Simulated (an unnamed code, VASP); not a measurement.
# SiS2 in VASP and in the unnamed code

File INCAR:

```
SYSTEM = SiS2
  PREC = Accurate
  ENCUT = 520
  EDIFF = 1E-7
  ISMEAR = -1
  SIGMA = 0.02
  LREAL = .False.
  LASPH = .True.
  NELM = 100
  ALGO = Normal
  ISIF = 2
  LWAVE = .False.
  LCHARG = .False.
  GGA = PE
  NBANDS = 15
```

KPOINTS

```
regular mesh
0
Gamma
  10 10 10
  0 0 0
```

The input POSCAR:

```
SiS2
1.0
    1.6402750793      0.9782030282      6.0099436450
   -1.5862528136      0.8846337193      6.0099436450
   -0.0540222657     -1.8628367475      6.0099436450
Si S
1 2
Direct
    0.2220765632     -0.1110624162     -0.1110222875
    0.6262759579      0.2965701536      0.2960244510
   -0.1816858545      0.4811589293      0.4816645032
```

Input for the unnamed code:

```yaml
crystal:
  lattice:
    - [1.6402750793, 0.9782030282, 6.009943645]
    - [-1.5862528136, 0.8846337193, 6.009943645]
    - [-0.0540222657, -1.8628367475, 6.009943645]
  atoms:
    - { symbol: Si, position: [0.2220765632, -0.1110624162, -0.1110222875] }
    - { symbol: S, position: [0.6262759579, 0.2965701536, 0.296024451] }
    - { symbol: S, position: [-0.1816858545, 0.4811589293, 0.4816645032] }
kpoints:
  mp_grid: { grid: [10, 10, 10] }
  band_path:
    path:
      - [0.0, 0.0, 0.0]
      - [-0.5, -0.5, -0.5]
      - [-0.5, -0.1826791077, -0.8173208923]
      - [-0.1826791077, 0.1826791077, -0.5]
      - [0.0, 0.0, -0.5]
      - [0.0, 0.3413395538, -0.3413395538]
      - [-0.3413395538, 0.0, -0.6586604462]
      - [-0.5, 0.0, -0.5]
      - [0.2, 0.2, -0.3]
      - [0.182292, 0.328125, 0.330729]
      - [0.0, 0.5, 0.0]
    npoints: 1
hamiltonian:
  xc: pbe
scf:
  occupations: { method: fermi_dirac, width: 0.02 }
  n_extra_bands: 4
output:
  forces: true
  stress: true
  eigenvalues: true
```

Change from the starting cell: shear_xy strain +5.8%.

Alike in both runs: task single point; functional PBE; k mesh 10 × 10 × 10; occupations fermi-dirac, width 0.02 eV; no spin polarisation.

|  | VASP | unnamed code |
| --- | --- | --- |
| version | VASP 6.6.1 | unnamed code |
| potentials or method | VASP PAW PBE potentials, release 64 (Si, S) | plane waves, PAW |
| plane-wave cutoff (eV) | 520 | 420 |
| valence electrons in the cell | 16 | 16 |

The unnamed code gave:

| Quantity | Value |
| --- | --- |
| pressure (GPa) | 7.1 |
| traceless stress, the component that is largest in VASP (GPa) | -5.03 |
| rms of the force components (eV/Å) | 0.098 |

Task: Estimate VASP's values.

Result: Pressure (GPa): 6.8; traceless stress, the component that is largest in VASP (GPa): -5.02; rms of the force components (eV/Å): 0.086.

Atom by atom the forces differ by 0.012 eV/Å (rms over components). With one functional, cell and mesh, what is left measures potentials, basis and numerics.
